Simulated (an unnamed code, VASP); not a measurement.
## Two plane-wave programs on TiN

```
Ti N
1.0
     0.00000    2.11626    2.11626
     2.11626    0.00000    2.11626
     2.11626    2.11626    0.00000
Ti N
1 1
Direct
  0.50000 0.50000 0.50000
  0.00000 0.00000 0.00000
```

Alike in both runs: task single point; functional r2SCAN; k mesh 14 × 14 × 14; occupations gaussian, width 0.005 eV; collinear spin.

```csv
,VASP,unnamed code
version,VASP 6.6.1,unnamed code
potentials or method,"VASP PAW PBE potentials, release 64 (Ti_sv, N)","scalar-relativistic, plane waves, PAW"
plane-wave cutoff (eV),520,500
valence electrons in the cell,17,17
```

The unnamed code gave:

| Property | Result |
| --- | --- |
| pressure (GPa) | 0.0 |
| net moment per atom (μB) | 0.02 |
| size of the moment on the site where the two differ most (μB) | 0.03 |

Estimate VASP's values.

pressure (GPa): 1.6; net moment per atom (μB): 0.01; size of the moment on the site where the two differ most (μB): 0.01.

VASP's potentials were made for PBE, not for r2SCAN. Site moments also hang on the region over which each program counts them. With one functional, cell and mesh, what is left measures potentials, basis and numerics. The unnamed code's warnings: filled band counts differ across k points, seeded moment not kept, stability check not made.

Cost of the runs:

|  | VASP | unnamed code |
| --- | --- | --- |
| wall time | not given | 7.1 s |
| run on | 1 core | 2 threads |
| processor | Intel Xeon Platinum 8488C (Sapphire Rapids) | Arm Neoverse V1 |
| launch command | `mpirun -np 1 vasp_std > vasp.out` | `dft run input.yaml --threads 2 --pin off --max-ram 2662MiB --backend cpu --events-out ev --progress --plain --runs-dir out` |

Each run was timed once on a host shared with other jobs, which can slow it. A run may also have computed things that aren't shown. The unnamed code was a development build. These times show the scale of the cost.
